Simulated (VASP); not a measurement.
Here is a VASP 6.6.1 calculation.

INCAR

```
ALGO = Normal
EDIFF = 1E-7
ENCUT = 520
GGA = PE
ISIF = 2
ISMEAR = 0
ISPIN = 2
IVDW = 12
LASPH = True
LCHARG = False
LORBIT = 11
LREAL = False
LWAVE = False
MAGMOM = 0 0 0 0 0 0 0 0 0 0 0 0 0
NBANDS = 72
NELM = 150
PREC = Accurate
SIGMA = 0.05
```

Contents of KPOINTS:

```
k-points
0
Gamma
  2 2 3
```

POSCAR

```
Sn4S8F
1.0
   -3.6050000000     -6.2440430000      0.0000000000
    5.4075000000     -3.1220220000      0.0000000000
    0.0000000000      0.0000000000      5.4600000000
Sn S F
4 8 1
Direct
    0.7622776352      0.4995546694      0.0432553114
    0.5171246759     -0.0019041227     -0.0267694139
    0.2581914475      0.4916344278     -0.0380443223
   -0.0054623811     -0.0013788043     -0.0478472527
    0.5383672761      0.6493969543      0.7424532967
    0.4989021635      0.3154031067      0.2596173993
    0.2620082707      0.1540341777      0.6930721612
    0.2445230451      0.8437495289      0.2232734432
   -0.0141049437      0.6465171850      0.7240109890
    0.0231359061      0.3193745615      0.2573935897
    0.7548124895      0.1829296393      0.7114170330
    0.7582253186      0.8493154459      0.2717426740
    0.2859789308      0.6355881730      0.4571679487
```

Potentials or basis: VASP PAW PBE potentials, release 64 (Sn_d, S, F).

Command:

```sh
$ cat potpaw_PBE.64/Sn_d/POTCAR potpaw_PBE.64/S/POTCAR potpaw_PBE.64/F/POTCAR > POTCAR
$ mpirun -np 1 vasp_std > vasp.out
```

(1) What does it give for the net moment?

(2) Predict the pressure.

Answers

(1) 0.00 μB per cell.

(2) 7.9 GPa.

Caveat: the k points lie up to 0.50 Å⁻¹ apart; no moment was typed at the start, so none could form.

Run time: the PBE+D3(BJ) single point behind this (13 atoms in its input) took 5.1 min of wall time on one MPI rank of Intel Xeon Platinum 8488C (Sapphire Rapids). The host was shared, so the time is rough.
